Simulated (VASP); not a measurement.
Set up this calculation in VASP 6.6.1, as the native input.

```yaml
Task: single point
Functional: PBE
Potentials_or_basis: VASP PAW PBE potentials, release 64 (P)
Cutoff: 500 eV
k_mesh: 18 × 18 × 10
Occupations: gaussian, width 0.1 eV
Spin: no spin polarisation
Dipole_correction: no
Further_INCAR_settings: ALGO = Normal; EDIFF = 1e-06; NBANDS = 14
```

The structure of P lies in POSCAR:

```
P
1.0
    3.4666369997      0.0000000000      0.0000000000
   -1.7333184998      3.0021957074      0.0000000000
    0.0000000000      0.0000000000      5.1083923428
P
3
Direct
    0.6666666667      0.3333333333      0.7085011214
    0.6666666667      0.3333333333      0.2914988786
    0.0000000000      0.0000000000      0.0000000000
```

One way to write it, as run:

INCAR

```
SYSTEM = P
ALGO = Normal
EDIFF = 1E-6
ENCUT = 500
GGA = PE
GGA_COMPAT = .False.
ISIF = 2
ISMEAR = 0
LASPH = .True.
LCHARG = .False.
LREAL = .False.
LWAVE = .False.
NBANDS = 14
NELM = 120
PREC = Accurate
SIGMA = 0.1
```

KPOINTS

```
k-points
0
Gamma
  18 18 10
  0 0 0
```

Potentials or basis: VASP PAW PBE potentials, release 64 (P).

The run is started by

```bash
$ cat potpaw_PBE.64/P/POTCAR > POTCAR
$ mpirun -np 1 vasp_std > vasp.out
```

It gave:

```json
{
  "Pressure": "-0.2 GPa",
  "Largest force": "0.030 eV/Å",
  "Band gap on the k mesh": "zero (an odd number of electrons rules out a gap without spin polarisation)"
}
```

Caveat: an odd number of electrons without spin polarisation forces a metal; a magnetic or distorted state may lie lower.

It took 110 s on 1 thread of Intel Xeon 8481C (shared host), peak memory 0.25 GiB.
